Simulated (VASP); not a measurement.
# InAs (an interface model) in VASP: single point with PBE

Aim: the single point of InAs (an interface model) with PBE.

All numbers are computed with VASP 6.6.1; they aren't measurements. Logs are shortened: lines on timing, memory, paths and dates and some standing lists are left out, and cuts for length are marked.

## Step 1: The cell of the first run

The cell holds layers of an interface, 24 atoms: a = 4.374 Å, b = 10.715 Å, c = 15.277 Å, α = 90.00°, β = 90.00°, γ = 90.00°.

## Step 2: Single point, PBE

INCAR reads:

```
PREC     = Accurate       # precision mode
ENCUT    = 400            # plane-wave cutoff, eV
EDIFF    = 1E-6           # SCF threshold, eV
ISMEAR   = 0              # smearing method
SIGMA    = 0.1            # smearing width, eV
LREAL    = F              # projectors in reciprocal space
LASPH    = T              # aspherical terms in the spheres
NELM     = 120            # most SCF steps
ALGO     = Normal         # electronic algorithm
ISIF     = 2              # what is computed and relaxed
LWAVE    = F              # write WAVECAR
LCHARG   = F              # write CHGCAR
GGA      = PE             # functional
NBANDS   = 126            # bands
GGA_COMPAT= F            
KPAR     = 4
```

KPOINTS reads:

```
regular mesh
0
Gamma
  8 4 3
```

POSCAR reads:

```
InAs
1.0
    4.3743937328      0.0000000000      0.0000000000
    0.0000000000     10.7150325793      0.0000000000
    0.0000000000      0.0000000000     15.2768674937
In As
12 12
Direct
    0.0000000000     -0.0046003598      0.0019194396
    0.0000000000      0.3177671373      0.3387394743
    0.0000000000      0.6439490707      0.1600608202
    0.5000000000     -0.0227915756      0.2543293424
    0.5000000000      0.3168402607      0.0855946838
    0.5000000000      0.6590502876      0.4094105110
    0.5000000000      0.7727175960      0.7566058465
    0.5000000000      0.0988995294      0.5779271924
    0.5000000000      0.4212670265      0.9147472270
    0.0000000000      0.7576163791      0.5072561557
    0.0000000000      0.0998264060      0.8310719828
    0.0000000000      0.4394582423      0.6623373242
    0.5000000000      0.7287794562      0.2427656804
    0.5000000000      0.0662095480      0.0924909317
    0.5000000000      0.4079464162      0.4200853325
    0.0000000000      0.7387175975     -0.0056677448
    0.0000000000      0.0660233474      0.3394222618
    0.0000000000      0.3952207942      0.1733293240
    1.0000000000      1.0087202505      0.4965813341
    1.0000000000      0.3504571187      0.8241757350
    0.0000000000      0.6878872105      0.6739009863
    0.5000000000      0.0214458724      0.7433373427
    0.5000000000      0.3506433193      0.5772444048
    0.5000000000      0.6779490691      0.9223344115
```

Potentials or basis: VASP PAW PBE potentials, release 64 (In_d, As).

The run is started by

```sh
$ cat potpaw_PBE.64/In_d/POTCAR potpaw_PBE.64/As/POTCAR > POTCAR
$ mpirun -np 4 vasp_std > vasp.out
```

OUTCAR:

```text
PREC = Accurate
   ENCUT = 400
   EDIFF = 1E-6
   ISMEAR = 0
   LREAL = F
   LASPH = T
   NELM = 120
   ISIF = 2
   GGA = PE

 ion  position               nearest neighbor table
   1  0.000  0.995  0.002-  14 2.70  14 2.70  16 2.75  11 2.84
   2  0.000  0.318  0.339-  18 2.66  15 2.69  15 2.69  17 2.70
   3  0.000  0.644  0.160-  18 2.67  13 2.68  13 2.68  16 2.73
   4  0.500  0.977  0.254-  14 2.65  13 2.67  17 2.72  17 2.72
   5  0.500  0.317  0.086-  14 2.69  18 2.70  18 2.70   9 2.84
   6  0.500  0.659  0.409-  13 2.65  15 2.70  10 2.85  10 2.85
[... 16 lines left out ...]
  23  0.500  0.351  0.577-  15 2.48   8 2.70  12 2.72  12 2.72
  24  0.500  0.678  0.922-  16 2.53  16 2.53   7 2.73   9 2.75

  LATTYP: Found a simple orthorhombic cell.
 ALAT       =     4.3743937328
 B/A-ratio  =     2.4494897428
 C/A-ratio  =     3.4923393793

  Lattice vectors:

 A1 = (   4.3743937328,   0.0000000000,   0.0000000000)
 A2 = (   0.0000000000,  10.7150325793,   0.0000000000)
 A3 = (   0.0000000000,   0.0000000000,  15.2768674937)

Analysis of symmetry for initial positions (statically):
=====================================================================
 Subroutine PRICEL returns:
 Original cell was already a primitive cell.

 Routine SETGRP: Setting up the symmetry group for a
 simple orthorhombic supercell.

 Subroutine GETGRP returns: Found  4 space group operations
 (whereof  2 operations were pure point group operations)
 out of a pool of  8 trial point group operations.

The static configuration has the point symmetry C_1h.
 The point group associated with its full space group is C_2h.

Analysis of symmetry for dynamics (positions and initial velocities):
=====================================================================
 Subroutine PRICEL returns:
 Original cell was already a primitive cell.

 Routine SETGRP: Setting up the symmetry group for a
 simple orthorhombic supercell.

 Subroutine GETGRP returns: Found  4 space group operations
 (whereof  2 operations were pure point group operations)
 out of a pool of  8 trial point group operations.

The dynamic configuration has the point symmetry C_1h.
 The point group associated with its full space group is C_2h.

 Subroutine INISYM returns: Found  4 space group operations
 (whereof  2 operations are pure point group operations),
 and found     1 'primitive' translations

----------------------------------------------------------------------------------------

                                     Primitive cell

  volume of cell :     716.0538

  direct lattice vectors                    reciprocal lattice vectors
     4.374393733  0.000000000  0.000000000     0.228603107  0.000000000  0.000000000
     0.000000000 10.715032579  0.000000000     0.000000000  0.093326828  0.000000000
     0.000000000  0.000000000 15.276867494     0.000000000  0.000000000  0.065458446

  length of vectors
     4.374393733 10.715032579 15.276867494     0.228603107  0.093326828  0.065458446

  position of ions in fractional coordinates (direct lattice)
     0.000000000  0.995399640  0.001919440
     0.000000000  0.317767137  0.338739474
     0.000000000  0.643949071  0.160060820
     0.500000000  0.977208424  0.254329342
     0.500000000  0.316840261  0.085594684
     0.500000000  0.659050288  0.409410511
[... 16 lines left out ...]
     0.500000000  0.350643319  0.577244405
     0.500000000  0.677949069  0.922334412

  ion indices of the primitive-cell ions
   primitive index   ion index
                 1           1
                 2           2
                 3           3
                 4           4
                 5           5
                 6           6
[... 16 lines left out ...]
                23          23
                24          24

----------------------------------------------------------------------------------------

 KPOINTS: regular mesh

Automatic generation of k-mesh.
 Grid dimensions read from file:
 generate k-points for:    8    4    3

 Generating k-lattice:

  Cartesian coordinates                     Fractional coordinates (reciprocal lattice)
     0.028575388  0.000000000  0.000000000     0.125000000  0.000000000  0.000000000
     0.000000000  0.023331707  0.000000000     0.000000000  0.250000000  0.000000000
     0.000000000  0.000000000  0.021819482     0.000000000  0.000000000  0.333333333

  Length of vectors
     0.028575388  0.023331707  0.021819482

  Shift w.r.t. Gamma in fractional coordinates (k-lattice)
     0.000000000  0.000000000  0.000000000

 Subroutine IBZKPT returns following result:
 ===========================================

 Found     35 irreducible k-points:

 Following reciprocal coordinates:
            Coordinates               Weight
  0.000000  0.000000  0.000000      1.000000
  0.125000  0.000000  0.000000      2.000000
  0.250000  0.000000  0.000000      2.000000
  0.375000  0.000000  0.000000      2.000000
  0.500000  0.000000  0.000000      1.000000
  0.000000  0.250000  0.000000      2.000000
[... 16 lines left out ...]
  0.125000  0.250000  0.333333      4.000000
 -0.125000  0.250000 -0.333333      4.000000
 [... further k-points ...]
   k-points           NKPTS =     35   k-points in BZ     NKDIM =     35   number of bands    NBANDS=    126
   number of dos      NEDOS =    301   number of ions     NIONS =     24
   total plane-waves  NPLWV = 210000
   dimension x,y,z NGX =    30 NGY =   70 NGZ =  100
   dimension x,y,z NGXF=    60 NGYF=  140 NGZF=  200
   ions per type =              12  12
   NGX,Y,Z   is equivalent  to a cutoff of  11.40, 10.86, 10.88 a.u.
   NGXF,Y,Z  is equivalent  to a cutoff of  22.80, 21.72, 21.76 a.u.
 SYSTEM =  unknown system
   PREC   = accura    normal or accurate (medium, high low for compatibility)
   ISTART =      0    job   : 0-new  1-cont  2-samecut
   ICHARG =      2    charge: 1-file 2-atom 10-const
   ISPIN  =      1    spin polarized calculation?
   LNONCOLLINEAR =      F non collinear calculations
   LSORBIT =      F    spin-orbit coupling
   LASPH  =      T    aspherical Exc in radial PAW
   ENCUT  =  400.0 eV  29.40 Ry    5.42 a.u.   7.13 17.47 24.91*2*pi/ulx,y,z
   NELM   =    120;   NELMIN=  2; NELMDL= -5     # of ELM steps
   EDIFF  = 0.1E-05   stopping-criterion for ELM
   LREAL  =      F    real-space projection
   EDIFFG = 0.1E-04   stopping-criterion for IOM
   NSW    =      0    number of steps for IOM
   IBRION =     -1    ionic relax: 0-MD 1-quasi-New 2-CG
   NFREE  =      0    steps in history (QN), initial steepest desc. (CG)
   ISIF   =      2    stress and relaxation
   ISYM   =      2    0-nonsym 1-usesym 2-fastsym
   POTIM  = 0.5000    time-step for ionic-motion
   TEBEG  =    0.0;   TEEND  =   0.0 temperature during run
   PSTRESS=    0.0 pullay stress
   NELECT =     216.0000    total number of electrons
   NUPDOWN=      -1.0000    fix difference up-down
   EMIN   =  10.00;   EMAX   =-10.00  energy-range for DOS
   EFERMI =   0.00;   METHOD = LEGACY
   ISMEAR =     0;   SIGMA  =   0.10  broadening in eV -4-tet -1-fermi 0-gaus
   EFERMI_NEDOS =   21; number of points for ismear=-14 and -15
   IALGO  =     38    algorithm
   IMIX   =      4    mixing-type and parameters
     AMIX     =   0.40;   BMIX     =  1.00
     AMIX_MAG =   1.60;   BMIX_MAG =  1.00
  volume/ion in A,a.u.               =      29.84       201.34
  Fermi-wavevector in a.u.,A,eV,Ry     =   1.097937  2.074801 16.401364  1.205466
  Thomas-Fermi vector in A             =   2.234306
   LORBIT       =      0    0 simple, 1 ext, 2 COOP (PROOUT), +10 PAW based schemes
   GGA     = PE    functional components
   LHFCALC =     F    Hartree Fock is set to
   AEXX    =    0.0000 exact exchange contribution
   IVDW    =     0    specifies the selected vdW correction
   LEPSILON=     F    determine dielectric tensor
   LRPA    =     F    only Hartree local field effects (RPA)
 non-spin polarized calculation
 Gauss-broadening in eV      SIGMA  =   0.10
  energy-cutoff  :      400.00
  volume of cell :      716.05
 maximum number of plane-waves:     13062
 NGX is ok and might be reduce to    30
   NGX = 15   NGY = 35   NGZ = 49

 number of electron     215.9999920 magnetization

 Free energy of the ion-electron system (eV)
  ---------------------------------------------------
  ext. energy  EPLUGINS =         0.00000000
  ---------------------------------------------------
  free energy    TOTEN  =       -90.36528676 eV

  energy without entropy =      -90.36236658  energy(sigma->0) =      -90.36382667

 E-fermi :   4.1438     XC(G=0):  -8.7770

 val. band max:        4.0872014310   @ k =   0.0000   0.0000   0.0000
 cond. band min:       4.3399968052   @ k =   0.0000   0.5000   0.0000
 fundamental gap:      0.2527953742
 Fermi energy:         4.1437731756

 k-point     1 :       0.0000    0.0000    0.0000
  band No.  band energies     occupation
      1     -10.6903      2.00000
      2     -10.6633      2.00000
      3     -10.6448      2.00000
      4     -10.6436      2.00000
      5     -10.6401      2.00000
      6     -10.5903      2.00000
[... 112 lines left out ...]
    119       6.4069      0.00000
    120       6.5297      0.00000

 k-point     2 :       0.1250    0.0000    0.0000
  band No.  band energies     occupation
      1     -10.6907      2.00000
      2     -10.6616      2.00000
      3     -10.6453      2.00000
      4     -10.6411      2.00000
      5     -10.6374      2.00000
      6     -10.6029      2.00000
[... 2703 lines left out ...]
      4     -10.6415      2.00000
      5     -10.6377      2.00000
      6     -10.6008      2.00000
[... 112 lines left out ...]
    119       6.4933      0.00000
    120       6.5511      0.00000

 [... further k-points ...]

 [bands above 120 left out]

------------------------ aborting loop because EDIFF is reached ----------------------------------------

  FORCE on cell =-STRESS in cart. coord.  units (eV):
  Direction    XX          YY          ZZ          XY          YZ          ZX
  --------------------------------------------------------------------------------------
  -------------------------------------------------------------------------------------
  Total        2.6364320      1.6933924      0.1250620      0.0000000      0.1766955      0.0000000
  in kB        5.8990419      3.7889817      0.2798275      0.0000000      0.3953578      0.0000000
  external PRESSURE =       3.3226170 kB  Pullay stress =       0.0000000 kB

 VOLUME and BASIS-vectors are now :
 -----------------------------------------------------------------------------
  energy-cutoff  :      400.00
  volume of cell :      716.05
      direct lattice vectors                 reciprocal lattice vectors
     4.374393733  0.000000000  0.000000000     0.228603107  0.000000000  0.000000000
     0.000000000 10.715032579  0.000000000     0.000000000  0.093326828  0.000000000
     0.000000000  0.000000000 15.276867494     0.000000000  0.000000000  0.065458446

 POSITION                                       TOTAL-FORCE (eV/Angst)
 -----------------------------------------------------------------------------------
      0.00000     10.66574      0.02932         0.000000      0.000864     -0.007538
      0.00000      3.40489      5.17488         0.000000     -0.019233     -0.006318
      0.00000      6.89994      2.44523         0.000000      0.000306      0.001857
      2.18720     10.47082      3.88536         0.000000     -0.010306      0.011492
      2.18720      3.39495      1.30762         0.000000      0.008220     -0.002311
      2.18720      7.06175      6.25451         0.000000      0.010396     -0.006711
[... 16 lines left out ...]
      2.18720      3.75715      8.81849         0.000000     -0.014681      0.022582
      2.18720      7.26425     14.09038         0.000000     -0.017815     -0.014859
 -----------------------------------------------------------------------------------
    total drift:                                0.000000      0.000449      0.000125

  FREE ENERGIE OF THE ION-ELECTRON SYSTEM (eV)
  ---------------------------------------------------
  free  energy   TOTEN  =       -90.3652867573 eV

  energy  without entropy=      -90.3623665787  energy(sigma->0) =      -90.36382667
```

Run time: 8.9 min. Hardware: 4 MPI ranks of Intel Xeon 6975P-C (Granite Rapids), shared host; peak memory 1.5 GiB.

Results:

| Item | Value |
| --- | --- |
| Free energy | -90.3653 eV |
| Pressure | 0.3 GPa |
| Largest force | 0.027 eV/Å |
| Band gap on the k mesh | 0.05 eV (least direct gap 0.10 eV) |

Forces in eV/Å, atoms in the order of the input:
```
In   0.000  0.001 -0.008
In   0.000 -0.019 -0.006
In   0.000  0.000  0.002
In   0.000 -0.010  0.011
In   0.000  0.008 -0.002
In   0.000  0.010 -0.007
In   0.000  0.000 -0.002
In   0.000  0.019  0.006
In   0.000 -0.001  0.008
In   0.000 -0.010  0.007
In   0.000 -0.008  0.002
In   0.000  0.010 -0.011
As   0.000  0.003  0.001
As   0.000  0.004  0.014
As   0.000  0.005 -0.016
As   0.000  0.018  0.015
As   0.000  0.015 -0.023
As   0.000  0.003 -0.001
As   0.000 -0.005  0.016
As   0.000 -0.004 -0.014
As   0.000 -0.003 -0.001
As   0.000 -0.003  0.001
As   0.000 -0.015  0.023
As   0.000 -0.018 -0.015
```

Stress tensor (GPa, compression positive):
```
0.59 0.00 0.00
0.00 0.38 0.04
0.00 0.04 0.03
```

Caveat: the smearing spreads over this small gap; semilocal functionals underestimate gaps, and a narrow one can read as zero; spin-orbit coupling is left out, which moves the levels of the heavy elements.

The gap in the log of VASP goes by the Fermi energy; the results here count the filled bands.